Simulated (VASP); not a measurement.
Here is a VASP 6.6.1 calculation.

Contents of INCAR:

```
PREC     = Accurate       # precision mode
ENCUT    = 520            # plane-wave cutoff, eV
EDIFF    = 1E-6           # SCF threshold, eV
ISMEAR   = 0              # smearing method
SIGMA    = 0.15           # smearing width, eV
LREAL    = F              # projectors in reciprocal space
LASPH    = T              # aspherical terms in the spheres
NELM     = 60             # most SCF steps
ALGO     = Normal         # electronic algorithm
ISIF     = 2              # what is computed and relaxed
LWAVE    = F              # write WAVECAR
LCHARG   = T              # write CHGCAR
GGA      = CA             # functional
LELF     = T              # ELF
LVHAR    = T            
NBANDS   = 7              # bands
```

File KPOINTS:

```
Automatic mesh
0
Gamma
  18 18 18
```

POSCAR

```
Mg
1.0
   -1.8614027215      1.8614027215      1.6841262719
    1.8614027215     -1.8614027215      1.6841262719
    1.8614027215      1.8614027215     -1.6841262719
Mg
1
Direct
    0.0000000000      0.0000000000      0.0000000000
```

Potentials or basis: VASP PAW LDA potentials, release 64 (Mg).

Command:

```sh
$ cat potpaw_LDA.64/Mg/POTCAR > POTCAR
$ mpirun -np 1 vasp_std > vasp.out
```

Predict the band gap on the k mesh.

zero (bands 1 and 2 overlap by 4.45 eV).

What does it give for the pressure?

-2.8 GPa.

Caveat: the cell differs from its parent crystal (strain +0.050 along x and y, -0.050 along z).

Timing: the LDA single point behind this took 28 s of wall time on one MPI rank of Intel Xeon 8481C. The host was shared, so the time is rough.
